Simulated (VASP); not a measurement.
# MnGa3 (Fm-3m) in VASP: a series of runs, part 2 of 2

VASP 6.6.1.

## 4. Single point, PBE

This run uses another cell than the first one, of 14.72 Å³/atom.

File INCAR:

```
SYSTEM = MnGa3
PREC     = Accurate       ! precision mode
ENCUT    = 520            ! plane-wave cutoff, eV
EDIFF    = 1E-6           ! SCF threshold, eV
ISMEAR   = 0              ! smearing method
SIGMA    = 0.1            ! smearing width, eV
LREAL    = .FALSE.        ! projectors in reciprocal space
LASPH    = .TRUE.         ! aspherical terms in the spheres
NELM     = 60             ! most SCF steps
ALGO     = Fast           ! electronic algorithm
ISIF     = 2              ! what is computed and relaxed
LWAVE    = .FALSE.        ! write WAVECAR
LCHARG   = .FALSE.        ! write CHGCAR
GGA      = PE             ! functional
NBANDS   = 34             ! bands
```

File KPOINTS:

```
regular mesh
0
G
  12 12 12
  0 0 0
```

File POSCAR:

```
MnGa3
1.0
    0.0000000000      3.0875124486      3.0875124486
    3.0875124486      0.0000000000      3.0875124486
    3.0875124486      3.0875124486      0.0000000000
Ga Mn
3 1
Direct
    0.2500000000      0.2500000000      0.2500000000
    0.7500000000      0.7500000000      0.7500000000
    0.5000000000      0.5000000000      0.5000000000
    0.0000000000      0.0000000000      0.0000000000
```

Command:

```sh
cat potpaw_PBE.64/Ga_d/POTCAR potpaw_PBE.64/Mn_pv/POTCAR > POTCAR
mpirun -np 1 vasp_std > vasp.out
```

Wall time 56 s (1 thread of Intel Xeon 6975P-C (Granite Rapids), shared host); peak memory 0.26 GiB.

The run converged. Its results:

```yaml
Free_energy: -16.0711 eV
Pressure: 1.8 GPa
Band_gap_on_the_k_mesh: zero (bands 26 and 27 overlap by 0.99 eV)
```

Levels at points of the mesh, in eV from the Fermi level:
```
           k point  band 24  band 25  band 26  band 27  band 28  band 29
(0.00, 0.00, 0.00)    -0.57    -0.57     0.64     0.64     0.64     1.11
(0.50, 0.00, 0.00)    -0.99    -0.50    -0.50     0.25     0.25     1.97
(0.50, 0.50, 0.00)    -1.45    -0.51    -0.51    -0.34     0.65     1.47
```

Caveat: the run has no spin polarisation. Spin polarisation is off, so any magnetic state and its effect on volume and gap are missing.

## 5. Single point, PBE

This run uses another cell than the first one, of 15.74 Å³/atom.

File INCAR:

```
SYSTEM = MnGa3
PREC = Accurate
ENCUT = 520
EDIFF = 1E-6
ISMEAR = 0
SIGMA = 0.1
LREAL = .False.
LASPH = .True.
NELM = 60
ALGO = Fast
ISIF = 2
LWAVE = .False.
LCHARG = .False.
GGA = PE
NBANDS = 34
```

File KPOINTS:

```
Automatic mesh
0
Gamma
  12 12 12
  0 0 0
```

File POSCAR:

```
MnGa3
1.0
    0.0000000000      3.1577070933      3.1577070933
    3.1577070933      0.0000000000      3.1577070933
    3.1577070933      3.1577070933      0.0000000000
Ga Mn
3 1
Direct
    0.2500000000      0.2500000000      0.2500000000
    0.7500000000      0.7500000000      0.7500000000
    0.5000000000      0.5000000000      0.5000000000
    0.0000000000      0.0000000000      0.0000000000
```

Potentials or basis: VASP PAW PBE potentials, release 64 (Ga_d, Mn_pv).

Command:

```sh
cat potpaw_PBE.64/Ga_d/POTCAR potpaw_PBE.64/Mn_pv/POTCAR > POTCAR
mpirun -np 1 vasp_std > vasp.out
```

OUTCAR:

```text
SYSTEM = MnGa3
   PREC = Accurate
   ENCUT = 520
   EDIFF = 1E-6
   ISMEAR = 0
   LREAL = .False.
   LASPH = .True.
   NELM = 60
   ISIF = 2
   GGA = PE

 ion  position               nearest neighbor table
   1  0.250  0.250  0.250-   4 2.73   4 2.73   4 2.73   3 2.73   4 2.73   3 2.73   3 2.73   3 2.73

   2  0.750  0.750  0.750-   3 2.73   3 2.73   3 2.73   3 2.73   4 2.73   4 2.73   4 2.73   4 2.73

   3  0.500  0.500  0.500-   1 2.73   1 2.73   1 2.73   1 2.73   2 2.73   2 2.73   2 2.73   2 2.73

   4  0.000  0.000  0.000-   2 2.73   2 2.73   2 2.73   1 2.73   2 2.73   1 2.73   1 2.73   1 2.73

  LATTYP: Found a face centered cubic cell.
 ALAT       =     6.3154141866

  Lattice vectors:

 A1 = (   0.0000000000,   3.1577070933,   3.1577070933)
 A2 = (   3.1577070933,   0.0000000000,   3.1577070933)
 A3 = (   3.1577070933,   3.1577070933,   0.0000000000)

Analysis of symmetry for initial positions (statically):
=====================================================================
 Subroutine PRICEL returns:
 Original cell was already a primitive cell.

 Routine SETGRP: Setting up the symmetry group for a
 face centered cubic supercell.

 Subroutine GETGRP returns: Found 48 space group operations
 (whereof 48 operations were pure point group operations)
 out of a pool of 48 trial point group operations.

The static configuration has the point symmetry O_h .

Analysis of symmetry for dynamics (positions and initial velocities):
=====================================================================
 Subroutine PRICEL returns:
 Original cell was already a primitive cell.

 Routine SETGRP: Setting up the symmetry group for a
 face centered cubic supercell.

 Subroutine GETGRP returns: Found 48 space group operations
 (whereof 48 operations were pure point group operations)
 out of a pool of 48 trial point group operations.

The dynamic configuration has the point symmetry O_h .

 Subroutine INISYM returns: Found 48 space group operations
 (whereof 48 operations are pure point group operations),
 and found     1 'primitive' translations

----------------------------------------------------------------------------------------

                                     Primitive cell

  volume of cell :      62.9717

  direct lattice vectors                    reciprocal lattice vectors
     0.000000000  3.157707093  3.157707093    -0.158342742  0.158342742  0.158342742
     3.157707093  0.000000000  3.157707093     0.158342742 -0.158342742  0.158342742
     3.157707093  3.157707093  0.000000000     0.158342742  0.158342742 -0.158342742

  length of vectors
     4.465672197  4.465672197  4.465672197     0.274257674  0.274257674  0.274257674

  position of ions in fractional coordinates (direct lattice)
     0.250000000  0.250000000  0.250000000
     0.750000000  0.750000000  0.750000000
     0.500000000  0.500000000  0.500000000
     0.000000000  0.000000000  0.000000000

  ion indices of the primitive-cell ions
   primitive index   ion index
                 1           1
                 2           2
                 3           3
                 4           4

[... 20 lines left out ...]

 Subroutine IBZKPT returns following result:
 ===========================================

 Found     72 irreducible k-points:

 Following reciprocal coordinates:
            Coordinates               Weight
  0.000000  0.000000  0.000000      1.000000
  0.083333  0.000000  0.000000      8.000000
  0.166667  0.000000  0.000000      8.000000
  0.250000  0.000000  0.000000      8.000000
  0.333333  0.000000  0.000000      8.000000
  0.416667  0.000000  0.000000      8.000000
[... 16 lines left out ...]
  0.500000  0.166667  0.000000     24.000000
 -0.416667  0.166667  0.000000     24.000000
 [... further k-points ...]
   k-points           NKPTS =     72   k-points in BZ     NKDIM =     72   number of bands    NBANDS=     34
   number of dos      NEDOS =    301   number of ions     NIONS =      4
   total plane-waves  NPLWV =  46656
   dimension x,y,z NGX =    36 NGY =   36 NGZ =   36
   dimension x,y,z NGXF=    72 NGYF=   72 NGZF=   72
   ions per type =               3   1
   NGX,Y,Z   is equivalent  to a cutoff of  13.40, 13.40, 13.40 a.u.
   NGXF,Y,Z  is equivalent  to a cutoff of  26.80, 26.80, 26.80 a.u.
 SYSTEM =  MnGa3
   PREC   = accura    normal or accurate (medium, high low for compatibility)
   ISTART =      0    job   : 0-new  1-cont  2-samecut
   ICHARG =      2    charge: 1-file 2-atom 10-const
   ISPIN  =      1    spin polarized calculation?
   LNONCOLLINEAR =      F non collinear calculations
   LSORBIT =      F    spin-orbit coupling
   LASPH  =      T    aspherical Exc in radial PAW
   ENCUT  =  520.0 eV  38.22 Ry    6.18 a.u.   8.30  8.30  8.30*2*pi/ulx,y,z
   NELM   =     60;   NELMIN=  2; NELMDL= -5     # of ELM steps
   EDIFF  = 0.1E-05   stopping-criterion for ELM
   LREAL  =      F    real-space projection
   EDIFFG = 0.1E-04   stopping-criterion for IOM
   NSW    =      0    number of steps for IOM
   IBRION =     -1    ionic relax: 0-MD 1-quasi-New 2-CG
   NFREE  =      0    steps in history (QN), initial steepest desc. (CG)
   ISIF   =      2    stress and relaxation
   ISYM   =      2    0-nonsym 1-usesym 2-fastsym
   POTIM  = 0.5000    time-step for ionic-motion
   TEBEG  =    0.0;   TEEND  =   0.0 temperature during run
   PSTRESS=    0.0 pullay stress
   NELECT =      52.0000    total number of electrons
   NUPDOWN=      -1.0000    fix difference up-down
   EMIN   =  10.00;   EMAX   =-10.00  energy-range for DOS
   EFERMI =   0.00;   METHOD = LEGACY
   ISMEAR =     0;   SIGMA  =   0.10  broadening in eV -4-tet -1-fermi 0-gaus
   EFERMI_NEDOS =   21; number of points for ismear=-14 and -15
   IALGO  =     68    algorithm
   IMIX   =      4    mixing-type and parameters
     AMIX     =   0.40;   BMIX     =  1.00
     AMIX_MAG =   1.60;   BMIX_MAG =  1.00
  volume/ion in A,a.u.               =      15.74       106.24
  Fermi-wavevector in a.u.,A,eV,Ry     =   1.535892  2.902416 32.095671  2.358965
  Thomas-Fermi vector in A             =   2.642617
   LORBIT       =      0    0 simple, 1 ext, 2 COOP (PROOUT), +10 PAW based schemes
   GGA     = PE    functional components
   LHFCALC =     F    Hartree Fock is set to
   AEXX    =    0.0000 exact exchange contribution
   IVDW    =     0    specifies the selected vdW correction
   LEPSILON=     F    determine dielectric tensor
   LRPA    =     F    only Hartree local field effects (RPA)
 non-spin polarized calculation
 RMM-DIIS sequential band-by-band and
 Gauss-broadening in eV      SIGMA  =   0.10
  energy-cutoff  :      520.00
  volume of cell :       62.97
 maximum number of plane-waves:      1717
 NGX is ok and might be reduce to    36
   NGX = 17   NGY = 17   NGZ = 17

 number of electron      52.0000011 magnetization

 Free energy of the ion-electron system (eV)
  ---------------------------------------------------
  ext. energy  EPLUGINS =         0.00000000
  ---------------------------------------------------
  free energy    TOTEN  =       -16.03832724 eV

  energy without entropy =      -16.01568630  energy(sigma->0) =      -16.02700677

 E-fermi :   7.0611     XC(G=0): -11.9210

 val. band max:        7.0582625641   @ k =  -0.1667   0.2500   0.0833
 cond. band min:       7.0791856561   @ k =  -0.3333   0.4167   0.0833
 fundamental gap:      0.0209230920
 Fermi energy:         7.0611376501

 k-point     1 :       0.0000    0.0000    0.0000
  band No.  band energies     occupation
      1     -40.3497      2.00000
      2     -40.3497      2.00000
      3     -40.3497      2.00000
      4      -8.1496      2.00000
      5      -8.1496      2.00000
      6      -8.1354      2.00000
[... 877 lines left out ...]
     33      12.9345      0.00000
     34      13.5391      0.00000

 [... further k-points ...]

------------------------ aborting loop because EDIFF is reached ----------------------------------------

  FORCE on cell =-STRESS in cart. coord.  units (eV):
  Direction    XX          YY          ZZ          XY          YZ          ZX
  --------------------------------------------------------------------------------------
  -------------------------------------------------------------------------------------
  Total       -1.5736386     -1.5736386     -1.5736386      0.0000000     -0.0000000      0.0000000
  in kB      -40.0377861    -40.0377861    -40.0377861      0.0000000     -0.0000000      0.0000000
  external PRESSURE =     -40.0377861 kB  Pullay stress =       0.0000000 kB

 VOLUME and BASIS-vectors are now :
 -----------------------------------------------------------------------------
  energy-cutoff  :      520.00
  volume of cell :       62.97
      direct lattice vectors                 reciprocal lattice vectors
     0.000000000  3.157707093  3.157707093    -0.158342742  0.158342742  0.158342742
     3.157707093  0.000000000  3.157707093     0.158342742 -0.158342742  0.158342742
     3.157707093  3.157707093  0.000000000     0.158342742  0.158342742 -0.158342742

 POSITION                                       TOTAL-FORCE (eV/Angst)
 -----------------------------------------------------------------------------------
      1.57885      1.57885      1.57885        -0.000000     -0.000000     -0.000000
      4.73656      4.73656      4.73656        -0.000000      0.000000      0.000000
      3.15771      3.15771      3.15771         0.000000      0.000000      0.000000
      0.00000      0.00000      0.00000         0.000000      0.000000      0.000000
 -----------------------------------------------------------------------------------
    total drift:                                0.000000      0.000000      0.000000

  FREE ENERGIE OF THE ION-ELECTRON SYSTEM (eV)
  ---------------------------------------------------
  free  energy   TOTEN  =       -16.0383272360 eV

  energy  without entropy=      -16.0156862986  energy(sigma->0) =      -16.02700677
```

OSZICAR:

```text
N       E                     dE             d eps       ncg     rms          rms(c)
DAV:   1     0.417537695454E+03    0.41754E+03   -0.26173E+04  5496   0.287E+03
DAV:   2     0.309289561769E+02   -0.38661E+03   -0.37582E+03  4960   0.570E+02
DAV:   3    -0.160682934874E+02   -0.46997E+02   -0.46013E+02  5380   0.166E+02
DAV:   4    -0.177114163630E+02   -0.16431E+01   -0.16205E+01  6058   0.335E+01
DAV:   5    -0.177488801068E+02   -0.37464E-01   -0.37359E-01  6134   0.461E+00    0.143E+01
RMM:   6    -0.327105421787E+02   -0.14962E+02   -0.52396E+01  5662   0.349E+01    0.404E+01
RMM:   7    -0.160835878376E+02    0.16627E+02   -0.11315E+01  6403   0.176E+01    0.242E+00
RMM:   8    -0.160527361308E+02    0.30852E-01   -0.73931E-01  6398   0.448E+00    0.119E+00
RMM:   9    -0.160398119198E+02    0.12924E-01   -0.15638E-01  6537   0.179E+00    0.507E-01
RMM:  10    -0.160380938768E+02    0.17180E-02   -0.18865E-02  6904   0.844E-01    0.126E-01
RMM:  11    -0.160383644726E+02   -0.27060E-03   -0.51254E-03  7106   0.445E-01    0.788E-02
RMM:  12    -0.160383222565E+02    0.42216E-04   -0.60605E-04  7976   0.184E-01    0.302E-02
RMM:  13    -0.160383248007E+02   -0.25442E-05   -0.10030E-04  7850   0.650E-02    0.669E-03
RMM:  14    -0.160383270072E+02   -0.22065E-05   -0.18749E-05  6397   0.341E-02    0.694E-03
RMM:  15    -0.160383272360E+02   -0.22885E-06   -0.57036E-06  4816   0.167E-02
   1 F= -.16038327E+02 E0= -.16027007E+02  d E =-.226409E-01
```

Wall time 92 s (1 thread of Intel Xeon 6975P-C (Granite Rapids), shared host); peak memory 0.29 GiB.

What came out:

* Free energy: -16.0383 eV
* Pressure: -4.0 GPa
* Band gap on the k mesh: zero (bands 26 and 27 overlap by 1.00 eV)

Caveat: the cell stands under tension; the run has no spin polarisation. Spin polarisation is off, so any magnetic state and its effect on volume and gap are missing.

## 6. Single point, PBE

This run uses another cell than the first one, of 16.43 Å³/atom.

File INCAR:

```
SYSTEM = MnGa3
PREC = Accurate
ENCUT = 520
EDIFF = 1E-6
ISMEAR = 0
SIGMA = 0.1
LREAL = .FALSE.
LASPH = .TRUE.
NELM = 80
ALGO = Fast
ISIF = 2
LWAVE = .FALSE.
LCHARG = .FALSE.
GGA = PE
NBANDS = 34
```

File KPOINTS:

```
regular mesh
0
G
  12 12 12
  0 0 0
```

File POSCAR:

```
MnGa3
1.0
    0.0000000000      3.2028232900      3.2028232900
    3.2028232900      0.0000000000      3.2028232900
    3.2028232900      3.2028232900      0.0000000000
Ga Mn
3 1
Direct
    0.2500000000      0.2500000000      0.2500000000
    0.7500000000      0.7500000000      0.7500000000
    0.5000000000      0.5000000000      0.5000000000
    0.0000000000      0.0000000000      0.0000000000
```

Potentials or basis: VASP PAW PBE potentials, release 64 (Ga_d, Mn_pv).

Command:

```sh
cat potpaw_PBE.64/Ga_d/POTCAR potpaw_PBE.64/Mn_pv/POTCAR > POTCAR
mpirun -np 1 vasp_std > vasp.out
```

Run time: 92 s. Hardware: 1 thread of Intel Xeon 6975P-C (Granite Rapids), shared host; peak memory 0.29 GiB.

It converged, with:

```
Free energy            : -15.9468 eV
Pressure               : -6.6 GPa
Band gap on the k mesh : zero (bands 26 and 27 overlap by 0.72 eV)
```

Levels at points of the mesh, in eV from the Fermi level:
| k point | band 22 | band 23 | band 24 | band 25 | band 26 | band 27 | band 28 | band 29 | band 30 | band 31 |
| --- | --- | --- | --- | --- | --- | --- | --- | --- | --- | --- |
| (0.00, 0.00, 0.00) | -2.02 | -1.56 | -0.45 | -0.45 | 0.45 | 0.75 | 0.75 | 0.75 | 2.85 | 2.85 |
| (0.50, 0.00, 0.00) | -2.39 | -1.97 | -0.90 | -0.40 | -0.40 | 0.36 | 0.36 | 1.77 | 1.77 | 2.35 |
| (0.50, 0.50, 0.00) | -3.40 | -3.40 | -1.41 | -0.43 | -0.43 | -0.26 | 0.48 | 1.17 | 6.90 | 6.90 |

Caveat: the cell stands under tension; the run has no spin polarisation.

## 7. The runs side by side

```tsv
spin	cell	gap on the mesh (eV)	pressure (GPa)
collinear, ferromagnetic start	a = 4.592 Å, angles 60.0°, 4 atoms	none	0.1
off	a = 4.262 Å, angles 60.0°, 4 atoms	none	10.4
off	a = 4.366 Å, angles 60.0°, 4 atoms	none	1.8
off	a = 4.466 Å, angles 60.0°, 4 atoms	none	-4.0
off	a = 4.529 Å, angles 60.0°, 4 atoms	none	-6.6
```

Alike in all rows: task single point; level PBE; potentials or basis VASP PAW PBE potentials, release 64 (Ga_d, Mn_pv); k mesh 12 × 12 × 12; cutoff (eV) 520; smearing gaussian 0.1 eV.

Caveats: the cell stands under tension (at least some runs); the cell stands under pressure (at least some runs).

Absolute energies hang on the potentials; compare differences alone.
